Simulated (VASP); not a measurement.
# CsSe (P6_3/mmc) in VASP: a series of runs, part 2 of 2

VASP 6.6.1.

## 3. Single point, PBE

Input file INCAR:

```
SYSTEM = CsSe
PREC     = Accurate       ! precision mode
ENCUT    = 520            ! plane-wave cutoff, eV
EDIFF    = 1E-6           ! SCF threshold, eV
ISMEAR   = 0              ! smearing method
SIGMA    = 0.1            ! smearing width, eV
LREAL    = .False.        ! projectors in reciprocal space
LASPH    = .True.         ! aspherical terms in the spheres
NELM     = 100            ! most SCF steps
ALGO     = Normal         ! electronic algorithm
ISIF     = 2              ! what is computed and relaxed
LWAVE    = .False.        ! write WAVECAR
LCHARG   = .False.        ! write CHGCAR
GGA      = PE             ! functional
NBANDS   = 23             ! bands
```

Input file KPOINTS:

```
regular mesh
0
Gamma
  12 12 6
  0 0 0
```

Input file POSCAR:

```
CsSe
1.0
    4.7785742077      0.0000000000      0.0000000000
   -2.3892871039      4.1383666578      0.0000000000
    0.0000000000      0.0000000000      9.7450606927
Cs Se
2 2
Direct
    0.0000000000      0.0000000000      0.0000000000
    0.0000000000      0.0000000000      0.5000000000
    0.6666666667      0.3333333333      0.7500000000
    0.3333333333      0.6666666667      0.2500000000
```

Potentials or basis: VASP PAW PBE potentials, release 64 (Cs_sv, Se).

Started as:

```sh
cat potpaw_PBE.64/Cs_sv/POTCAR potpaw_PBE.64/Se/POTCAR > POTCAR
mpirun -np 1 vasp_std > vasp.out
```

OUTCAR:

```text
SYSTEM = CsSe
   PREC = Accurate
   ENCUT = 520
   EDIFF = 1E-6
   ISMEAR = 0
   LREAL = .False.
   LASPH = .True.
   NELM = 100
   ISIF = 2
   GGA = PE

 ion  position               nearest neighbor table
   1  0.000  0.000  0.000-
   2  0.000  0.000  0.500-
   3  0.667  0.333  0.750-
   4  0.333  0.667  0.250-

  LATTYP: Found a hexagonal cell.
 ALAT       =     4.7785742077
 C/A-ratio  =     2.0393239216

  Lattice vectors:
[... 820 lines left out ...]

  FORCE on cell =-STRESS in cart. coord.  units (eV):
  Direction    XX          YY          ZZ          XY          YZ          ZX
  --------------------------------------------------------------------------------------
  -------------------------------------------------------------------------------------
  Total       -0.0000036     -0.0000036      0.0531391      0.0000000      0.0000000     -0.0000000
  in kB       -0.0000303     -0.0000303      0.4417870      0.0000000      0.0000000     -0.0000000
  external PRESSURE =       0.1472421 kB  Pullay stress =       0.0000000 kB

 VOLUME and BASIS-vectors are now :
 -----------------------------------------------------------------------------
  energy-cutoff  :      520.00
  volume of cell :      192.71
      direct lattice vectors                 reciprocal lattice vectors
     4.778574208  0.000000000  0.000000000     0.209267442  0.120820614  0.000000000
    -2.389287104  4.138366658  0.000000000     0.000000000  0.241641228  0.000000000
     0.000000000  0.000000000  9.745060693     0.000000000  0.000000000  0.102616087

 POSITION                                       TOTAL-FORCE (eV/Angst)
 -----------------------------------------------------------------------------------
      0.00000      0.00000      0.00000         0.000000      0.000000     -0.000000
      0.00000      0.00000      4.87253         0.000000      0.000000     -0.000000
      2.38929      1.37946      7.30880         0.000000     -0.000000      0.000000
     -0.00000      2.75891      2.43627        -0.000000      0.000000      0.000000
 -----------------------------------------------------------------------------------
    total drift:                               -0.000000      0.000000     -0.000000

  FREE ENERGIE OF THE ION-ELECTRON SYSTEM (eV)
  ---------------------------------------------------
  free  energy   TOTEN  =       -10.4254782628 eV

  energy  without entropy=      -10.3427287367  energy(sigma->0) =      -10.38410350
```

OSZICAR:

```text
N       E                     dE             d eps       ncg     rms          rms(c)
DAV:   1     0.187246834854E+03    0.18725E+03   -0.11562E+04  3496   0.106E+03
DAV:   2     0.811525272969E+01   -0.17913E+03   -0.17301E+03  4918   0.176E+02
DAV:   3    -0.104796442612E+02   -0.18595E+02   -0.18455E+02  4539   0.630E+01
DAV:   4    -0.107583677011E+02   -0.27872E+00   -0.27840E+00  4238   0.913E+00
DAV:   5    -0.107612141764E+02   -0.28465E-02   -0.28461E-02  4532   0.925E-01    0.232E+00
DAV:   6    -0.104408519712E+02    0.32036E+00   -0.49041E-01  4112   0.228E+00    0.127E+00
DAV:   7    -0.104060672038E+02    0.34785E-01   -0.29013E-01  4313   0.177E+00    0.637E-01
DAV:   8    -0.104233202111E+02   -0.17253E-01   -0.26604E-02  4098   0.744E-01    0.151E-01
DAV:   9    -0.104248592688E+02   -0.15391E-02   -0.61384E-03  4413   0.282E-01    0.891E-02
DAV:  10    -0.104253328662E+02   -0.47360E-03   -0.94119E-04  4147   0.141E-01    0.196E-02
DAV:  11    -0.104254628934E+02   -0.13003E-03   -0.15262E-04  4329   0.617E-02    0.668E-03
DAV:  12    -0.104254776330E+02   -0.14740E-04   -0.25252E-05  4196   0.251E-02    0.339E-03
DAV:  13    -0.104254782628E+02   -0.62976E-06   -0.36072E-07  3211   0.302E-03
   1 F= -.10425478E+02 E0= -.10384103E+02  d E =-.827495E-01
```

stdout:

```text
POSCAR found type information on POSCAR CsSe
 POSCAR found :  2 types and       4 ions
 scaLAPACK will be used
 LDA part: xc-table for (Slater+PW92), standard interpolation
 POSCAR, INCAR and KPOINTS ok, starting setup
 FFT: planning ... GRIDC
 FFT: planning ... GRID_SOFT
 FFT: planning ... GRID
 WAVECAR not read
 entering main loop
```

It took 2.5 min on 1 thread of AMD EPYC 9R45 (Zen 5), shared host; peak memory 0.46 GiB.

Results:

* Free energy: -10.4255 eV
* Pressure: 0.0 GPa
* Band gap on the k mesh: zero (bands 15 and 16 overlap by 0.42 eV)

Caveat: spin-orbit coupling is left out, which moves the levels of the heavy elements.
